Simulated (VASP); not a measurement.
# AlNi (Cmmm) in VASP: single point with PBEsol+D3(BJ)

Aim: the single point of AlNi with PBEsol+D3(BJ).

Program: VASP 6.6.1. These are calculated values, not measurements. Logs are shortened: lines on timing, memory, paths and dates and some standing lists are left out, and cuts for length are marked.

### Step 1. The cell of the first run

Symmetry: Cmmm, No. 65, orthorhombic system. The conventional cell has a = 3.877 Å, b = 3.906 Å, c = 3.099 Å, α = 90.00°, β = 90.00°, γ = 90.00°. Within 3.3 Å of Al (site symmetry mmm) lie 8 Ni at 2.48 to 2.49 Å and 6 Al at 2.75 to 3.10 Å. Ni (site symmetry mmm) has 8 Al at 2.48 to 2.49 Å and 6 Ni at 2.75 to 3.10 Å within 3.3 Å.

### Step 2. Single point, PBEsol+D3(BJ), collinear spin, ferromagnetic start

INCAR reads:

```
SYSTEM = AlNi
ALGO = Normal
EDIFF = 1E-6
ENCUT = 600
GGA = PS
GGA_COMPAT = .FALSE.
ISIF = 2
ISMEAR = 1
ISPIN = 2
IVDW = 12
LASPH = .TRUE.
LCHARG = .TRUE.
LELF = .TRUE.
LMAXMIX = 4
LORBIT = 11
LREAL = .FALSE.
LVHAR = .TRUE.
LWAVE = .FALSE.
MAGMOM = 0.08 0.55
NBANDS = 18
NELM = 200
NUPDOWN = 0.7
PREC = Accurate
SIGMA = 0.02
```

KPOINTS reads:

```
k-points
0
G
  7 7 6
  0 0 0
```

POSCAR reads:

```
AlNi
1.0
    1.9386940000     -1.9531900000      0.0000000000
    1.9386940000      1.9531900000      0.0000000000
    0.0000000000      0.0000000000      3.0994300000
Al Ni
1 1
Direct
    0.0000000000      0.0000000000      0.0000000000
    0.5000000000      0.5000000000      0.5000000000
```

Potentials or basis: VASP PAW PBE potentials, release 64 (Al, Ni).

The run is started by

```sh
> cat potpaw_PBE.64/Al/POTCAR potpaw_PBE.64/Ni/POTCAR > POTCAR
> mpirun -np 1 vasp_std > vasp.out
```

OUTCAR:

```text
SYSTEM = AlNi
   EDIFF = 1E-6
   ENCUT = 600
   GGA = PS
   ISIF = 2
   ISMEAR = 1
   ISPIN = 2
   IVDW = 12
   LASPH = .TRUE.
   LORBIT = 11
   LREAL = .FALSE.
   NELM = 200
   NUPDOWN = 0.7
   PREC = Accurate
 IVDW          = 12

 ion  position               nearest neighbor table
   1  0.000  0.000  0.000-   2 2.48   2 2.48   2 2.48   2 2.48   2 2.49   2 2.49   2 2.49   2 2.49

   2  0.500  0.500  0.500-   1 2.48   1 2.48   1 2.48   1 2.48   1 2.49   1 2.49   1 2.49   1 2.49

  LATTYP: Found a base centered orthorhombic cell.
 ALAT       =     3.8773880000
 B/A-ratio  =     1.0074771986
 C/A-ratio  =     0.7993602910

  Lattice vectors:

 A1 = (   1.9386940000,  -1.9531900000,   0.0000000000)
 A2 = (   1.9386940000,   1.9531900000,   0.0000000000)
 A3 = (   0.0000000000,   0.0000000000,   3.0994300000)

Analysis of symmetry for initial positions (statically):
=====================================================================
 Subroutine PRICEL returns:
 Original cell was already a primitive cell.

 Routine SETGRP: Setting up the symmetry group for a
 base centered orthorhombic supercell.

 Subroutine GETGRP returns: Found  8 space group operations
 (whereof  8 operations were pure point group operations)
 out of a pool of  8 trial point group operations.

The static configuration has the point symmetry D_2h.

Analysis of symmetry for dynamics (positions and initial velocities):
=====================================================================
 Subroutine PRICEL returns:
 Original cell was already a primitive cell.

 Routine SETGRP: Setting up the symmetry group for a
 base centered orthorhombic supercell.

 Subroutine GETGRP returns: Found  8 space group operations
 (whereof  8 operations were pure point group operations)
 out of a pool of  8 trial point group operations.

The dynamic configuration has the point symmetry D_2h.

Analysis of structural, dynamic, and magnetic symmetry:
=====================================================================
 Subroutine PRICEL returns:
 Original cell was already a primitive cell.

 Routine SETGRP: Setting up the symmetry group for a
 base centered orthorhombic supercell.

 Subroutine GETGRP returns: Found  8 space group operations
 (whereof  8 operations were pure point group operations)
 out of a pool of  8 trial point group operations.

The overall configuration has the point symmetry D_2h.

 Subroutine INISYM returns: Found  8 space group operations
 (whereof  8 operations are pure point group operations),
 and found     1 'primitive' translations

----------------------------------------------------------------------------------------

                                     Primitive cell

  volume of cell :      23.4728

  direct lattice vectors                    reciprocal lattice vectors
     1.938694000 -1.953190000  0.000000000     0.257905580 -0.255991481  0.000000000
     1.938694000  1.953190000  0.000000000     0.257905580  0.255991481  0.000000000
     0.000000000  0.000000000  3.099430000     0.000000000  0.000000000  0.322639969

  length of vectors
     2.751996657  2.751996657  3.099430000     0.363382617  0.363382617  0.322639969

  position of ions in fractional coordinates (direct lattice)
     0.000000000  0.000000000  0.000000000
     0.500000000  0.500000000  0.500000000

  ion indices of the primitive-cell ions
   primitive index   ion index
                 1           1
                 2           2

----------------------------------------------------------------------------------------

 KPOINTS: k-points

Automatic generation of k-mesh.
 Grid dimensions read from file:
 generate k-points for:    7    7    6

 Generating k-lattice:

  Cartesian coordinates                     Fractional coordinates (reciprocal lattice)
     0.036843654 -0.036570212  0.000000000     0.142857143  0.000000000  0.000000000
     0.036843654  0.036570212  0.000000000     0.000000000  0.142857143  0.000000000
     0.000000000  0.000000000  0.053773328     0.000000000  0.000000000  0.166666667

  Length of vectors
     0.051911802  0.051911802  0.053773328

  Shift w.r.t. Gamma in fractional coordinates (k-lattice)
     0.000000000  0.000000000  0.000000000

 Subroutine IBZKPT returns following result:
 ===========================================

 Found     64 irreducible k-points:

 Following reciprocal coordinates:
            Coordinates               Weight
  0.000000  0.000000  0.000000      1.000000
  0.142857  0.000000  0.000000      4.000000
  0.285714  0.000000  0.000000      4.000000
  0.428571  0.000000  0.000000      4.000000
  0.142857  0.142857  0.000000      2.000000
  0.285714  0.142857  0.000000      4.000000
[... 16 lines left out ...]
  0.428571  0.142857  0.166667      8.000000
 -0.428571  0.142857  0.166667      8.000000
 [... further k-points ...]
   k-points           NKPTS =     64   k-points in BZ     NKDIM =     64   number of bands    NBANDS=     18
   number of dos      NEDOS =    301   number of ions     NIONS =      2
   total plane-waves  NPLWV =  16128
   dimension x,y,z NGX =    24 NGY =   24 NGZ =   28
   dimension x,y,z NGXF=    48 NGYF=   48 NGZF=   56
   ions per type =               1   1
   NGX,Y,Z   is equivalent  to a cutoff of  14.50, 14.50, 15.02 a.u.
   NGXF,Y,Z  is equivalent  to a cutoff of  29.00, 29.00, 30.04 a.u.
 SYSTEM =  AlNi
   PREC   = accura    normal or accurate (medium, high low for compatibility)
   ISTART =      0    job   : 0-new  1-cont  2-samecut
   ICHARG =      2    charge: 1-file 2-atom 10-const
   ISPIN  =      2    spin polarized calculation?
   LNONCOLLINEAR =      F non collinear calculations
   LSORBIT =      F    spin-orbit coupling
   LASPH  =      T    aspherical Exc in radial PAW
   ENCUT  =  600.0 eV  44.10 Ry    6.64 a.u.   5.50  5.50  6.19*2*pi/ulx,y,z
   NELM   =    200;   NELMIN=  2; NELMDL= -5     # of ELM steps
   EDIFF  = 0.1E-05   stopping-criterion for ELM
   LREAL  =      F    real-space projection
   EDIFFG = 0.1E-04   stopping-criterion for IOM
   NSW    =      0    number of steps for IOM
   IBRION =     -1    ionic relax: 0-MD 1-quasi-New 2-CG
   NFREE  =      0    steps in history (QN), initial steepest desc. (CG)
   ISIF   =      2    stress and relaxation
   ISYM   =      2    0-nonsym 1-usesym 2-fastsym
   POTIM  = 0.5000    time-step for ionic-motion
   TEBEG  =    0.0;   TEEND  =   0.0 temperature during run
   PSTRESS=    0.0 pullay stress
   NELECT =      13.0000    total number of electrons
   NUPDOWN=       0.7000    fix difference up-down
   EMIN   =  10.00;   EMAX   =-10.00  energy-range for DOS
   EFERMI =   0.00;   METHOD = LEGACY
   ISMEAR =     1;   SIGMA  =   0.02  broadening in eV -4-tet -1-fermi 0-gaus
   EFERMI_NEDOS =   21; number of points for ismear=-14 and -15
   IALGO  =     38    algorithm
   IMIX   =      4    mixing-type and parameters
     AMIX     =   0.40;   BMIX     =  1.00
     AMIX_MAG =   1.60;   BMIX_MAG =  1.00
  volume/ion in A,a.u.               =      11.74        79.20
  Fermi-wavevector in a.u.,A,eV,Ry     =   1.344417  2.540580 24.591957  1.807458
  Thomas-Fermi vector in A             =   2.472413
   LORBIT       =     11    0 simple, 1 ext, 2 COOP (PROOUT), +10 PAW based schemes
   GGA     = PS    functional components
   LHFCALC =     F    Hartree Fock is set to
   AEXX    =    0.0000 exact exchange contribution
   IVDW    =    12    specifies the selected vdW correction
   LEPSILON=     F    determine dielectric tensor
   LRPA    =     F    only Hartree local field effects (RPA)
 spin polarized calculation
 Methfessel and Paxton  Order N= 1 SIGMA  =   0.02
  energy-cutoff  :      600.00
  volume of cell :       23.47
 maximum number of plane-waves:       805
 NGX is ok and might be reduce to    24

 number of electron      13.0000001 magnetization       0.7000142

 Free energy of the ion-electron system (eV)
  ---------------------------------------------------
  ext. energy  EPLUGINS =         0.00000000
  ---------------------------------------------------
  free energy    TOTEN  =       -11.29475912 eV

  energy without entropy =      -11.29462428  energy(sigma->0) =      -11.29471418

 E-fermi :   9.7466     XC(G=0): -12.2624

 val. band max:       11.0492245752   @ k =  -0.4286   0.4286   0.3333
 cond. band min:       9.7555291641   @ k =  -0.1429   0.1429   0.3333
 fundamental gap:     -1.2936954110
 Fermi energy:        11.1670899321

 spin component 1

 k-point     1 :       0.0000    0.0000    0.0000
  band No.  band energies     occupation
      1      -1.2395      1.00000
      2       6.3346      1.00000
      3       6.4046      1.00000
      4       8.1197      1.00000
      5       8.1462      1.00000
      6       8.4340      1.00000
[... 10 lines left out ...]
     17      33.4485      0.00000
     18      33.4640      0.00000
[... 463 lines left out ...]
 k-point    24 :      -0.4286    0.1429    0.1667
  band No.  band energies     occupation
      1       2.9470      1.00000
      2       5.0474      1.00000
      3       6.8771      1.00000
      4       7.1322      1.00000
      5       7.8995      1.00000
      6       7.9355      1.00000
[... 10 lines left out ...]
     17      31.9741      0.00000
     18      35.0339      0.00000

 [... further k-points ...]

 spin component 2

 k-point     1 :       0.0000    0.0000    0.0000
  band No.  band energies     occupation
      1      -1.0191      1.00000
      2       6.8299      1.00000
      3       6.9974      1.00000
      4       8.5022      1.00000
      5       8.5247      1.00000
      6       8.7888      1.00000
[... 10 lines left out ...]
     17      33.6661      0.00000
     18      33.6711      0.00000
[... 463 lines left out ...]
 k-point    24 :      -0.4286    0.1429    0.1667
  band No.  band energies     occupation
      1       3.1790      1.00000
      2       5.3338      1.00000
      3       7.2434      1.00000
      4       7.6647      1.00000
      5       8.2449      1.00000
      6       8.3220      1.00000
[... 10 lines left out ...]
     17      32.2394      0.00000
     18      35.2474      0.00000

 [... further k-points ...]

------------------------ aborting loop because EDIFF is reached ----------------------------------------

 Edisp (eV)   -0.83105

 E8    (eV) :    -0.5525

  FORCE on cell =-STRESS in cart. coord.  units (eV):
  Direction    XX          YY          ZZ          XY          YZ          ZX
  --------------------------------------------------------------------------------------
  -------------------------------------------------------------------------------------
  Total      -0.11544    -0.26408    -1.06173     0.00000     0.00000     0.00000
  in kB      -7.87959   -18.02538   -72.47022     0.00000     0.00000     0.00000
  external pressure =      -32.79 kB  Pullay stress =        0.00 kB

 VOLUME and BASIS-vectors are now :
 -----------------------------------------------------------------------------
  energy-cutoff  :      600.00
  volume of cell :       23.47
      direct lattice vectors                 reciprocal lattice vectors
     1.938694000 -1.953190000  0.000000000     0.257905580 -0.255991481  0.000000000
     1.938694000  1.953190000  0.000000000     0.257905580  0.255991481  0.000000000
     0.000000000  0.000000000  3.099430000     0.000000000  0.000000000  0.322639969

 POSITION                                       TOTAL-FORCE (eV/Angst)
 -----------------------------------------------------------------------------------
      0.00000      0.00000      0.00000         0.000000      0.000000      0.000000
      1.93869      0.00000      1.54971         0.000000      0.000000      0.000000
 -----------------------------------------------------------------------------------
    total drift:                                0.000000     -0.000000     -0.000000

  FREE ENERGIE OF THE ION-ELECTRON SYSTEM (eV)
  ---------------------------------------------------
  free  energy   TOTEN  =       -12.1258082047 eV

  energy  without entropy=      -12.1256733652  energy(sigma->0) =      -12.12576326

 total charge

# of ion       s       p       d       tot
------------------------------------------
    1        0.386   0.427   0.000   0.813
    2        0.488   0.559   8.438   9.485
--------------------------------------------------
tot          0.874   0.987   8.438  10.299

 magnetization (x)

# of ion       s       p       d       tot
------------------------------------------
    1        0.007   0.039   0.000   0.045
    2        0.022   0.066   0.431   0.518
--------------------------------------------------
tot          0.029   0.104   0.431   0.564
```

Wall time 59 s (1 thread of Intel Xeon 8481C, shared host); peak memory 0.2 GiB.

What came out:

* Free energy: -12.1258 eV
* Pressure: -3.3 GPa
* Net moment: 0.70 μB per cell
* Site moments: Al +0.04; Ni +0.52 μB
* Valence electrons inside the program's atomic spheres: Al 0.81; Ni 9.48
* Dispersion energy per atom: -0.416 eV

Stress tensor (GPa, compression positive):
```
-0.79  0.00  0.00
 0.00 -1.80  0.00
 0.00  0.00 -7.25
```

Caveat: the stress differs along the axes, from -7 to -1 GPa; the PAW data sets were made with another functional, which shifts forces and pressure a little; the total moment is fixed, so each spin has its own Fermi level and the state may be an excited one.
